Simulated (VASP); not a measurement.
# Sn3GeSe4 (Cmmm) in VASP: single point with PBE

Aim: the single point of Sn3GeSe4 with PBE.

Everything below comes from runs of VASP 6.6.1. Logs are shortened: lines on timing, memory, paths and dates and some standing lists are left out, and cuts for length are marked.

## (1) The cell of the first run

Symmetry: Cmmm, No. 65, orthorhombic system. Conventional cell: a = 8.444 Å, b = 11.934 Å, c = 4.217 Å, α = 90.00°, β = 90.00°, γ = 90.00°. Within 3.9 Å of Sn (site symmetry 2/m) lie 6 Se at 2.98 to 2.99 Å. Sn (site symmetry mmm) has 6 Se at 3.05 Å within 4.0 Å. Ge (site symmetry mmm) has 6 Se at 2.91 Å within 3.8 Å. Within 3.8 Å of Se (site symmetry 2mm) lie 2 Ge at 2.91 Å and 4 Sn at 2.99 to 3.05 Å. Se (site symmetry m2m) has 1 Ge at 2.91 Å and 5 Sn at 2.98 to 3.05 Å within 3.8 Å.

## (2) Single point, PBE

File INCAR:

```
SYSTEM = Sn3GeSe4
PREC = Accurate
ENCUT = 520
EDIFF = 1E-6
ISMEAR = 0
SIGMA = 0.1
LREAL = .FALSE.
LASPH = .TRUE.
NELM = 100
ALGO = Normal
ISIF = 2
LWAVE = .FALSE.
LCHARG = .FALSE.
GGA = PE
NBANDS = 50
```

File KPOINTS:

```
regular mesh
0
G
  6 6 10
  0 0 0
```

File POSCAR:

```
Sn3GeSe4
1.0
    4.2222483647     -5.9672334615      0.0000000000
    4.2222483647      5.9672334615      0.0000000000
    0.0000000000      0.0000000000      4.2168134049
Sn Ge Se
3 1 4
Direct
    0.0000000000      0.5000000000      0.0000000000
    0.5000000000      0.0000000000      0.0000000000
    0.5000000000      0.5000000000      0.5000000000
    0.0000000000      0.0000000000      0.5000000000
    0.7616905033      0.7616905033      0.0000000000
    0.2383094967      0.2383094967      0.0000000000
    0.7558479086      0.2441520914      0.5000000000
    0.2441520914      0.7558479086      0.5000000000
```

Potentials or basis: VASP PAW PBE potentials, release 64 (Sn_d, Ge_d, Se).

Command:

```console
$ cat potpaw_PBE.64/Sn_d/POTCAR potpaw_PBE.64/Ge_d/POTCAR potpaw_PBE.64/Se/POTCAR > POTCAR
$ mpirun -np 1 vasp_std > vasp.out
```

OUTCAR:

```text
SYSTEM = Sn3GeSe4
   PREC = Accurate
   ENCUT = 520
   EDIFF = 1E-6
   ISMEAR = 0
   LREAL = .FALSE.
   LASPH = .TRUE.
   NELM = 100
   ISIF = 2
   GGA = PE

 ion  position               nearest neighbor table
   1  0.000  0.500  0.000-   7 2.98   8 2.98   7 2.98   8 2.98   5 2.99   6 2.99
   2  0.500  0.000  0.000-   7 2.98   8 2.98   7 2.98   8 2.98   5 2.99   6 2.99
   3  0.500  0.500  0.500-   7 3.05   8 3.05   5 3.05   6 3.05   5 3.05   6 3.05
   4  0.000  0.000  0.500-
   5  0.762  0.762  0.000-   1 2.99   2 2.99   3 3.05   3 3.05
   6  0.238  0.238  0.000-   1 2.99   2 2.99   3 3.05   3 3.05
   7  0.756  0.244  0.500-   1 2.98   2 2.98   1 2.98   2 2.98   3 3.05
   8  0.244  0.756  0.500-   1 2.98   2 2.98   1 2.98   2 2.98   3 3.05

  LATTYP: Found a base centered orthorhombic cell.
 ALAT       =     8.4444967294
 B/A-ratio  =     1.4132833851
 C/A-ratio  =     0.4993563903

  Lattice vectors:

 A1 = (   4.2222483647,  -5.9672334615,   0.0000000000)
 A2 = (   4.2222483647,   5.9672334615,   0.0000000000)
 A3 = (   0.0000000000,   0.0000000000,   4.2168134049)

Analysis of symmetry for initial positions (statically):
=====================================================================
 Subroutine PRICEL returns:
 Original cell was already a primitive cell.

 Routine SETGRP: Setting up the symmetry group for a
 base centered orthorhombic supercell.

 Subroutine GETGRP returns: Found  8 space group operations
 (whereof  8 operations were pure point group operations)
 out of a pool of  8 trial point group operations.

The static configuration has the point symmetry D_2h.

Analysis of symmetry for dynamics (positions and initial velocities):
=====================================================================
 Subroutine PRICEL returns:
 Original cell was already a primitive cell.

 Routine SETGRP: Setting up the symmetry group for a
 base centered orthorhombic supercell.

 Subroutine GETGRP returns: Found  8 space group operations
 (whereof  8 operations were pure point group operations)
 out of a pool of  8 trial point group operations.

The dynamic configuration has the point symmetry D_2h.

 Subroutine INISYM returns: Found  8 space group operations
 (whereof  8 operations are pure point group operations),
 and found     1 'primitive' translations

----------------------------------------------------------------------------------------

                                     Primitive cell

  volume of cell :     212.4864

  direct lattice vectors                    reciprocal lattice vectors
     4.222248365 -5.967233462  0.000000000     0.118420319 -0.083790923  0.000000000
     4.222248365  5.967233462  0.000000000     0.118420319  0.083790923  0.000000000
     0.000000000  0.000000000  4.216813405     0.000000000  0.000000000  0.237145898

  length of vectors
     7.309942301  7.309942301  4.216813405     0.145066505  0.145066505  0.237145898

  position of ions in fractional coordinates (direct lattice)
     1.000000000  0.500000000  0.000000000
     0.500000000  1.000000000  0.000000000
     0.500000000  0.500000000  0.500000000
     0.000000000  0.000000000  0.500000000
     0.761690503  0.761690503  0.000000000
     0.238309497  0.238309497  0.000000000
     0.755847909  0.244152091  0.500000000
     0.244152091  0.755847909  0.500000000

  ion indices of the primitive-cell ions
   primitive index   ion index
                 1           1
                 2           2
                 3           3
                 4           4
                 5           5
                 6           6
                 7           7
                 8           8

----------------------------------------------------------------------------------------

 KPOINTS: regular mesh

Automatic generation of k-mesh.
 Grid dimensions read from file:
 generate k-points for:    6    6   10

 Generating k-lattice:

  Cartesian coordinates                     Fractional coordinates (reciprocal lattice)
     0.019736720 -0.013965154  0.000000000     0.166666667 -0.000000000  0.000000000
     0.019736720  0.013965154  0.000000000    -0.000000000  0.166666667  0.000000000
     0.000000000  0.000000000  0.023714590     0.000000000  0.000000000  0.100000000

  Length of vectors
     0.024177751  0.024177751  0.023714590

  Shift w.r.t. Gamma in fractional coordinates (k-lattice)
     0.000000000  0.000000000  0.000000000

 Subroutine IBZKPT returns following result:
 ===========================================

 Found     78 irreducible k-points:

 Following reciprocal coordinates:
            Coordinates               Weight
  0.000000  0.000000  0.000000      1.000000
  0.166667 -0.000000  0.000000      4.000000
  0.333333 -0.000000  0.000000      4.000000
  0.500000 -0.000000  0.000000      2.000000
  0.166667  0.166667  0.000000      2.000000
  0.333333  0.166667  0.000000      4.000000
[... 16 lines left out ...]
  0.333333  0.333333  0.100000      4.000000
  0.500000  0.333333  0.100000      8.000000
 [... further k-points ...]
   k-points           NKPTS =     78   k-points in BZ     NKDIM =     78   number of bands    NBANDS=     50
   number of dos      NEDOS =    301   number of ions     NIONS =      8
   total plane-waves  NPLWV =  93312
   dimension x,y,z NGX =    54 NGY =   54 NGZ =   32
   dimension x,y,z NGXF=   108 NGYF=  108 NGZF=   64
   ions per type =               3   1   4
   NGX,Y,Z   is equivalent  to a cutoff of  12.28, 12.28, 12.62 a.u.
   NGXF,Y,Z  is equivalent  to a cutoff of  24.56, 24.56, 25.23 a.u.
 SYSTEM =  Sn3GeSe4
   PREC   = accura    normal or accurate (medium, high low for compatibility)
   ISTART =      0    job   : 0-new  1-cont  2-samecut
   ICHARG =      2    charge: 1-file 2-atom 10-const
   ISPIN  =      1    spin polarized calculation?
   LNONCOLLINEAR =      F non collinear calculations
   LSORBIT =      F    spin-orbit coupling
   LASPH  =      T    aspherical Exc in radial PAW
   ENCUT  =  520.0 eV  38.22 Ry    6.18 a.u.  13.59 13.59  7.84*2*pi/ulx,y,z
   NELM   =    100;   NELMIN=  2; NELMDL= -5     # of ELM steps
   EDIFF  = 0.1E-05   stopping-criterion for ELM
   LREAL  =      F    real-space projection
   EDIFFG = 0.1E-04   stopping-criterion for IOM
   NSW    =      0    number of steps for IOM
   IBRION =     -1    ionic relax: 0-MD 1-quasi-New 2-CG
   NFREE  =      0    steps in history (QN), initial steepest desc. (CG)
   ISIF   =      2    stress and relaxation
   ISYM   =      2    0-nonsym 1-usesym 2-fastsym
   POTIM  = 0.5000    time-step for ionic-motion
   TEBEG  =    0.0;   TEEND  =   0.0 temperature during run
   PSTRESS=    0.0 pullay stress
   NELECT =      80.0000    total number of electrons
   NUPDOWN=      -1.0000    fix difference up-down
   EMIN   =  10.00;   EMAX   =-10.00  energy-range for DOS
   EFERMI =   0.00;   METHOD = LEGACY
   ISMEAR =     0;   SIGMA  =   0.10  broadening in eV -4-tet -1-fermi 0-gaus
   EFERMI_NEDOS =   21; number of points for ismear=-14 and -15
   IALGO  =     38    algorithm
   IMIX   =      4    mixing-type and parameters
     AMIX     =   0.40;   BMIX     =  1.00
     AMIX_MAG =   1.60;   BMIX_MAG =  1.00
  volume/ion in A,a.u.               =      26.56       179.24
  Fermi-wavevector in a.u.,A,eV,Ry     =   1.182119  2.233880 19.012845  1.397405
  Thomas-Fermi vector in A             =   2.318379
   LORBIT       =      0    0 simple, 1 ext, 2 COOP (PROOUT), +10 PAW based schemes
   GGA     = PE    functional components
   LHFCALC =     F    Hartree Fock is set to
   AEXX    =    0.0000 exact exchange contribution
   IVDW    =     0    specifies the selected vdW correction
   LEPSILON=     F    determine dielectric tensor
   LRPA    =     F    only Hartree local field effects (RPA)
 non-spin polarized calculation
 Gauss-broadening in eV      SIGMA  =   0.10
  energy-cutoff  :      520.00
  volume of cell :      212.49
 maximum number of plane-waves:      5799
   NGX = 27   NGY = 27   NGZ = 15

 number of electron      79.9999983 magnetization

 Free energy of the ion-electron system (eV)
  ---------------------------------------------------
  ext. energy  EPLUGINS =         0.00000000
  ---------------------------------------------------
  free energy    TOTEN  =       -32.98253591 eV

  energy without entropy =      -32.98139799  energy(sigma->0) =      -32.98196695

 E-fermi :   5.3571     XC(G=0):  -9.6202

 val. band max:        5.3395081805   @ k =   0.5000   0.5000   0.5000
 cond. band min:       5.5950077696   @ k =  -0.3333   0.3333   0.5000
 fundamental gap:      0.2554995892
 Fermi energy:         5.3571040267

 k-point     1 :       0.0000    0.0000    0.0000
  band No.  band energies     occupation
      1     -19.8640      2.00000
      2     -19.8620      2.00000
      3     -19.8611      2.00000
      4     -19.8611      2.00000
      5     -19.8595      2.00000
      6     -16.5082      2.00000
[... 42 lines left out ...]
     49       9.3998      0.00000
     50       9.4190      0.00000

 k-point     2 :       0.1667   -0.0000    0.0000
  band No.  band energies     occupation
      1     -19.8640      2.00000
      2     -19.8620      2.00000
      3     -19.8611      2.00000
      4     -19.8611      2.00000
      5     -19.8595      2.00000
      6     -16.5081      2.00000
[... 42 lines left out ...]
     49       9.0572      0.00000
     50       9.0632      0.00000

 k-point     3 :       0.3333   -0.0000    0.0000
  band No.  band energies     occupation
      1     -19.8640      2.00000
      2     -19.8620      2.00000
      3     -19.8611      2.00000
      4     -19.8611      2.00000
      5     -19.8595      2.00000
      6     -16.5081      2.00000
[... 1102 lines left out ...]
     49       9.1385      0.00000
     50       9.2340      0.00000

 k-point    24 :       0.5000    0.3333    0.1000
  band No.  band energies     occupation
      1     -19.8639      2.00000
      2     -19.8622      2.00000
      3     -19.8611      2.00000
      4     -19.8609      2.00000
      5     -19.8595      2.00000
      6     -16.5067      2.00000
[... 42 lines left out ...]
     49       9.1304      0.00000
     50       9.1582      0.00000

 [... further k-points ...]

------------------------ aborting loop because EDIFF is reached ----------------------------------------

  FORCE on cell =-STRESS in cart. coord.  units (eV):
  Direction    XX          YY          ZZ          XY          YZ          ZX
  --------------------------------------------------------------------------------------
  -------------------------------------------------------------------------------------
  Total       -0.0240461     -0.0201722     -0.0189228      0.0000000      0.0000000      0.0000000
  in kB       -0.1813113     -0.1521009     -0.1426805      0.0000000      0.0000000      0.0000000
  external PRESSURE =      -0.1586976 kB  Pullay stress =       0.0000000 kB

 VOLUME and BASIS-vectors are now :
 -----------------------------------------------------------------------------
  energy-cutoff  :      520.00
  volume of cell :      212.49
      direct lattice vectors                 reciprocal lattice vectors
     4.222248365 -5.967233462  0.000000000     0.118420319 -0.083790923  0.000000000
     4.222248365  5.967233462  0.000000000     0.118420319  0.083790923  0.000000000
     0.000000000  0.000000000  4.216813405     0.000000000  0.000000000  0.237145898

 POSITION                                       TOTAL-FORCE (eV/Angst)
 -----------------------------------------------------------------------------------
      2.11112      2.98362      0.00000         0.000000     -0.000000      0.000000
      2.11112     -2.98362      0.00000        -0.000000     -0.000000      0.000000
      4.22225      0.00000      2.10841        -0.000000     -0.000000      0.000000
      0.00000      0.00000      2.10841         0.000000      0.000000      0.000000
      6.43209      0.00000      0.00000        -0.001481      0.000000      0.000000
      2.01240      0.00000      0.00000         0.001481      0.000000      0.000000
      4.22225     -3.05341      2.10841         0.000000      0.000856      0.000000
      4.22225      3.05341      2.10841         0.000000     -0.000856     -0.000000
 -----------------------------------------------------------------------------------
    total drift:                               -0.000000     -0.000000      0.000000

  FREE ENERGIE OF THE ION-ELECTRON SYSTEM (eV)
  ---------------------------------------------------
  free  energy   TOTEN  =       -32.9825359138 eV

  energy  without entropy=      -32.9813979940  energy(sigma->0) =      -32.98196695
```

It took 16 min on 1 thread of Intel Xeon 8259CL, shared host; peak memory 0.78 GiB.

Results:

```
Free energy            : -32.9825 eV
Pressure               : 0.0 GPa
Band gap on the k mesh : 0.02 eV (least direct gap 0.04 eV)
```

Levels at points of the mesh, in eV from the valence-band top:
| k point | band 38 | band 39 | band 40 | band 41 | band 42 | band 43 |
| --- | --- | --- | --- | --- | --- | --- |
| (0.00, 0.00, 0.00) | -1.91 | -0.05 | -0.02 | 0.02 | 0.73 | 0.93 |
| (0.50, 0.00, 0.00) | -2.05 | -1.23 | -0.83 | 1.94 | 2.08 | 2.09 |
| (0.50, 0.50, 0.00) | -1.64 | -0.91 | -0.58 | 1.12 | 1.20 | 1.39 |
| (0.00, 0.00, 0.50) | -0.85 | -0.71 | -0.58 | 1.09 | 1.15 | 1.22 |
| (0.50, 0.00, 0.50) | -2.38 | -2.25 | -1.99 | 2.59 | 2.67 | 2.67 |
| (0.50, 0.50, 0.50) | -1.89 | -0.07 | -0.01 | 0.04 | 0.69 | 0.91 |

Caveat: the smearing spreads over this small gap; spin-orbit coupling is left out, which moves the levels of the heavy elements. A k mesh can miss the band edges.

The gap in the log of VASP goes by the Fermi energy; the results here count the filled bands.